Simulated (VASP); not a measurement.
# SnTe2 (P4_2/mnm) in VASP: a series of runs, part 2 of 2

VASP 6.6.1.

## (3) Single point, PBE

This run uses another cell than the first one, of 36.62 Å³/atom.

INCAR reads:

```
SYSTEM = SnTe2
ALGO     = Normal         ! electronic algorithm
EDIFF    = 1E-6           ! SCF threshold, eV
ENCUT    = 520            ! plane-wave cutoff, eV
GGA      = PE             ! functional
ISIF     = 2              ! what is computed and relaxed
ISMEAR   = -1             ! smearing method
LASPH    = .True.         ! aspherical terms in the spheres
LCHARG   = .False.        ! write CHGCAR
LREAL    = .False.        ! projectors in reciprocal space
LWAVE    = .False.        ! write WAVECAR
NBANDS   = 35             ! bands
NELM     = 80             ! most SCF steps
PREC     = Accurate       ! precision mode
SIGMA    = 0.02           ! smearing width, eV
```

KPOINTS reads:

```
k-points
0
Gamma
  4 4 6
  0 0 0
```

POSCAR reads:

```
SnTe2
1.0
    7.0065167975      0.0000000000      0.0000000000
    0.0000000000      7.0065167975      0.0000000000
    0.0000000000      0.0000000000      4.4752094923
Sn Te
2 4
Direct
    0.0000000000      0.0000000000      0.0000000000
    0.5000000000      0.5000000000      0.5000000000
    0.3018958957      0.3018958957      0.0000000000
    0.1981041043      0.8018958957      0.5000000000
    0.8018958957      0.1981041043      0.5000000000
    0.6981041043      0.6981041043      0.0000000000
```

Potentials or basis: VASP PAW PBE potentials, release 64 (Sn_d, Te).

Started as:

```console
> cat potpaw_PBE.64/Sn_d/POTCAR potpaw_PBE.64/Te/POTCAR > POTCAR
> mpirun -np 1 vasp_std > vasp.out
```

OUTCAR:

```text
SYSTEM = SnTe2
   EDIFF = 1E-6
   ENCUT = 520
   GGA = PE
   ISIF = 2
   ISMEAR = -1
   LASPH = .True.
   LREAL = .False.
   NELM = 80
   PREC = Accurate

 ion  position               nearest neighbor table
   1  0.000  0.000  0.000-   4 2.98   5 2.98   4 2.98   5 2.98   3 2.99   6 2.99
   2  0.500  0.500  0.500-   3 2.98   6 2.98   3 2.98   6 2.98   5 2.99   4 2.99
   3  0.302  0.302  0.000-   2 2.98   2 2.98   1 2.99
   4  0.198  0.802  0.500-   1 2.98   1 2.98   2 2.99
   5  0.802  0.198  0.500-   1 2.98   1 2.98   2 2.99
   6  0.698  0.698  0.000-   2 2.98   2 2.98   1 2.99

  LATTYP: Found a simple tetragonal cell.
 ALAT       =     7.0065167975
 C/A-ratio  =     0.6387210110

  Lattice vectors:

 A1 = (   7.0065167975,   0.0000000000,   0.0000000000)
 A2 = (   0.0000000000,   7.0065167975,   0.0000000000)
 A3 = (   0.0000000000,   0.0000000000,   4.4752094923)

Analysis of symmetry for initial positions (statically):
=====================================================================
 Subroutine PRICEL returns:
 Original cell was already a primitive cell.

 Routine SETGRP: Setting up the symmetry group for a
 simple tetragonal supercell.

 Subroutine GETGRP returns: Found 16 space group operations
 (whereof  8 operations were pure point group operations)
 out of a pool of 16 trial point group operations.

The static configuration has the point symmetry D_2h.
 The point group associated with its full space group is D_4h.

Analysis of symmetry for dynamics (positions and initial velocities):
=====================================================================
 Subroutine PRICEL returns:
 Original cell was already a primitive cell.

 Routine SETGRP: Setting up the symmetry group for a
 simple tetragonal supercell.

 Subroutine GETGRP returns: Found 16 space group operations
 (whereof  8 operations were pure point group operations)
 out of a pool of 16 trial point group operations.

The dynamic configuration has the point symmetry D_2h.
 The point group associated with its full space group is D_4h.

 Subroutine INISYM returns: Found 16 space group operations
 (whereof  8 operations are pure point group operations),
 and found     1 'primitive' translations

----------------------------------------------------------------------------------------

                                     Primitive cell

  volume of cell :     219.6938

  direct lattice vectors                    reciprocal lattice vectors
     7.006516797  0.000000000  0.000000000     0.142724271  0.000000000  0.000000000
     0.000000000  7.006516797  0.000000000     0.000000000  0.142724271  0.000000000
     0.000000000  0.000000000  4.475209492     0.000000000  0.000000000  0.223453226

  length of vectors
     7.006516797  7.006516797  4.475209492     0.142724271  0.142724271  0.223453226

  position of ions in fractional coordinates (direct lattice)
     0.000000000  0.000000000  0.000000000
     0.500000000  0.500000000  0.500000000
     0.301895896  0.301895896  0.000000000
     0.198104104  0.801895896  0.500000000
     0.801895896  0.198104104  0.500000000
     0.698104104  0.698104104  0.000000000

  ion indices of the primitive-cell ions
   primitive index   ion index
[... 30 lines left out ...]

 Found     24 irreducible k-points:

 Following reciprocal coordinates:
            Coordinates               Weight
  0.000000  0.000000  0.000000      1.000000
  0.250000  0.000000  0.000000      4.000000
  0.500000  0.000000  0.000000      2.000000
  0.250000  0.250000  0.000000      4.000000
  0.500000  0.250000  0.000000      4.000000
  0.500000  0.500000  0.000000      1.000000
[... 16 lines left out ...]
  0.500000  0.250000  0.500000      4.000000
  0.500000  0.500000  0.500000      1.000000
   k-points           NKPTS =     24   k-points in BZ     NKDIM =     24   number of bands    NBANDS=     35
   number of dos      NEDOS =    301   number of ions     NIONS =      6
   total plane-waves  NPLWV = 104976
   dimension x,y,z NGX =    54 NGY =   54 NGZ =   36
   dimension x,y,z NGXF=   108 NGYF=  108 NGZF=   72
   ions per type =               2   4
   NGX,Y,Z   is equivalent  to a cutoff of  12.81, 12.81, 13.37 a.u.
   NGXF,Y,Z  is equivalent  to a cutoff of  25.63, 25.63, 26.75 a.u.
 SYSTEM =  SnTe2
   PREC   = accura    normal or accurate (medium, high low for compatibility)
   ISTART =      0    job   : 0-new  1-cont  2-samecut
   ICHARG =      2    charge: 1-file 2-atom 10-const
   ISPIN  =      1    spin polarized calculation?
   LNONCOLLINEAR =      F non collinear calculations
   LSORBIT =      F    spin-orbit coupling
   LASPH  =      T    aspherical Exc in radial PAW
   ENCUT  =  520.0 eV  38.22 Ry    6.18 a.u.  13.03 13.03  8.32*2*pi/ulx,y,z
   NELM   =     80;   NELMIN=  2; NELMDL= -5     # of ELM steps
   EDIFF  = 0.1E-05   stopping-criterion for ELM
   LREAL  =      F    real-space projection
   EDIFFG = 0.1E-04   stopping-criterion for IOM
   NSW    =      0    number of steps for IOM
   IBRION =     -1    ionic relax: 0-MD 1-quasi-New 2-CG
   NFREE  =      0    steps in history (QN), initial steepest desc. (CG)
   ISIF   =      2    stress and relaxation
   ISYM   =      2    0-nonsym 1-usesym 2-fastsym
   POTIM  = 0.5000    time-step for ionic-motion
   TEBEG  =    0.0;   TEEND  =   0.0 temperature during run
   PSTRESS=    0.0 pullay stress
   NELECT =      52.0000    total number of electrons
   NUPDOWN=      -1.0000    fix difference up-down
   EMIN   =  10.00;   EMAX   =-10.00  energy-range for DOS
   EFERMI =   0.00;   METHOD = LEGACY
   ISMEAR =    -1;   SIGMA  =   0.02  broadening in eV -4-tet -1-fermi 0-gaus
   EFERMI_NEDOS =   21; number of points for ismear=-14 and -15
   IALGO  =     38    algorithm
   IMIX   =      4    mixing-type and parameters
     AMIX     =   0.40;   BMIX     =  1.00
     AMIX_MAG =   1.60;   BMIX_MAG =  1.00
  volume/ion in A,a.u.               =      36.62       247.09
  Fermi-wavevector in a.u.,A,eV,Ry     =   1.012675  1.913678 13.952917  1.025510
  Thomas-Fermi vector in A             =   2.145798
   LORBIT       =      0    0 simple, 1 ext, 2 COOP (PROOUT), +10 PAW based schemes
   GGA     = PE    functional components
   LHFCALC =     F    Hartree Fock is set to
   AEXX    =    0.0000 exact exchange contribution
   IVDW    =     0    specifies the selected vdW correction
   LEPSILON=     F    determine dielectric tensor
   LRPA    =     F    only Hartree local field effects (RPA)
 non-spin polarized calculation
  energy-cutoff  :      520.00
  volume of cell :      219.69
 maximum number of plane-waves:      5942
 NGX is ok and might be reduce to    54

 number of electron      51.9999985 magnetization

 Free energy of the ion-electron system (eV)
  ---------------------------------------------------
  ext. energy  EPLUGINS =         0.00000000
  ---------------------------------------------------
  free energy    TOTEN  =       -19.76959039 eV

  energy without entropy =      -19.76592415  energy(sigma->0) =      -19.76775727

 E-fermi :   4.3830     XC(G=0):  -8.6438

 val. band max:        4.3794123095   @ k =   0.5000   0.5000   0.5000
 cond. band min:       4.4050490507   @ k =   0.0000   0.0000   0.0000
 fundamental gap:      0.0256367412
 Fermi energy:         4.3830495477

 k-point     1 :       0.0000    0.0000    0.0000
  band No.  band energies     occupation
      1     -17.2395      2.00000
      2     -17.2325      2.00000
      3     -17.2130      2.00000
      4     -17.2130      2.00000
      5     -17.1942      2.00000
      6     -17.1940      2.00000
[... 901 lines left out ...]
     34       9.9292      0.00000
     35       9.9575      0.00000

------------------------ aborting loop because EDIFF is reached ----------------------------------------

  FORCE on cell =-STRESS in cart. coord.  units (eV):
  Direction    XX          YY          ZZ          XY          YZ          ZX
  --------------------------------------------------------------------------------------
  -------------------------------------------------------------------------------------
  Total       -0.0512551     -0.0512551     -0.0387088      0.0000000      0.0000000      0.0000000
  in kB       -0.3737919     -0.3737919     -0.2822947      0.0000000      0.0000000      0.0000000
  external PRESSURE =      -0.3432928 kB  Pullay stress =       0.0000000 kB

 VOLUME and BASIS-vectors are now :
 -----------------------------------------------------------------------------
  energy-cutoff  :      520.00
  volume of cell :      219.69
      direct lattice vectors                 reciprocal lattice vectors
     7.006516797  0.000000000  0.000000000     0.142724271  0.000000000  0.000000000
     0.000000000  7.006516797  0.000000000     0.000000000  0.142724271  0.000000000
     0.000000000  0.000000000  4.475209492     0.000000000  0.000000000  0.223453226

 POSITION                                       TOTAL-FORCE (eV/Angst)
 -----------------------------------------------------------------------------------
      0.00000      0.00000      0.00000         0.000000      0.000000      0.000000
      3.50326      3.50326      2.23760         0.000000      0.000000      0.000000
      2.11524      2.11524      0.00000        -0.002636     -0.002636      0.000000
      1.38802      5.61850      2.23760         0.002636     -0.002636      0.000000
      5.61850      1.38802      2.23760        -0.002636      0.002636     -0.000000
      4.89128      4.89128      0.00000         0.002636      0.002636     -0.000000
 -----------------------------------------------------------------------------------
    total drift:                                0.000000      0.000000      0.000000

  FREE ENERGIE OF THE ION-ELECTRON SYSTEM (eV)
  ---------------------------------------------------
  free  energy   TOTEN  =       -19.7695903948 eV

  energy  without entropy=      -19.7659241480  energy(sigma->0) =      -19.76775727
```

Wall time 4.4 min (1 thread of Oxide Virtual Turin-like, shared host); peak memory 0.37 GiB.

Results:

```
Free energy            : -19.7696 eV
Pressure               : 0.0 GPa
Largest force          : 0.004 eV/Å
Band gap on the k mesh : zero (bands 26 and 27 overlap by 0.08 eV)
```

Forces on the atoms (eV/Å):
```
Sn   0.000  0.000  0.000
Sn   0.000  0.000  0.000
Te  -0.003 -0.003  0.000
Te   0.003 -0.003  0.000
Te  -0.003  0.003  0.000
Te   0.003  0.003  0.000
```

Caveat: the structure was generated, so it needn't be the stable form of SnTe2; semilocal functionals underestimate gaps, and a narrow one can read as zero; spin-orbit coupling is left out, which moves the levels of the heavy elements.

The gap in the log of VASP goes by the Fermi energy; the results here count the filled bands.